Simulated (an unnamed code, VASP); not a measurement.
# One calculation of MnBr2, two programs

```xyz
3
Lattice="3.8259 0.0000 0.0000 -1.9129 3.3133 0.0000 0.0000 0.0000 6.1710" Properties=species:S:1:pos:R:3 pbc="T T T"
Mn    0.0000    0.0000    0.0000
Br    0.0000    2.2089    1.5022
Br    1.9129    1.1044    4.6688
```

Alike in both runs: task single point; functional LDA; k mesh 8 × 8 × 4; occupations gaussian, width 0.05 eV; collinear spin; Hubbard terms Mn d U = 4.9 eV.

```csv
,VASP,unnamed code
version,VASP 6.6.1,unnamed code
potentials or method,"VASP PAW LDA potentials, release 64 (Mn_pv, Br), cutoff 520 eV","scalar-relativistic, plane waves, PAW"
valence electrons in the cell,27,29
```

The unnamed code gave:

* pressure (GPa): -0.4
* traceless stress, the component that is largest in VASP (GPa): 0.02
* rms of the force components (eV/Å): 0.002
* net moment per atom (μB): 1.67
* size of the moment on the site where the two differ most (μB): 4.53

Task: Estimate VASP's values.

Result: Pressure (GPa): -6.9; traceless stress, the component that is largest in VASP (GPa): 0.48; rms of the force components (eV/Å): 0.435; net moment per atom (μB): 0.73; size of the moment on the site where the two differ most (μB): 2.23.

The net moments are unlike, so the other rows may belong to different states. LDA's correlation is that of Perdew and Zunger in VASP and of Perdew and Wang (1992) in the unnamed code. Site moments also hang on the region over which each program counts them. The programs project onto different local orbitals, so the same U acts differently, and such runs can settle in different states. Atom by atom the forces differ by 0.433 eV/Å (rms over components). VASP's potentials hold 27 valence electrons a cell and the unnamed code's 29, so a difference there can come from the potentials and not from the codes. The unnamed code's warnings: stability check not made.

How long it took:

- unnamed code: 2.7 s of wall time on 4 threads of an AMD EPYC 7R43 (Zen 3), started by `dft run input.yaml --threads 4 --pin off --max-ram 9216MiB --backend cpu --events-out ev --progress --plain --runs-dir out`.

Each run was timed once on a shared host, so it is rough. A run may also have computed things that aren't shown. The unnamed code was a development build. These times show the scale of the cost.
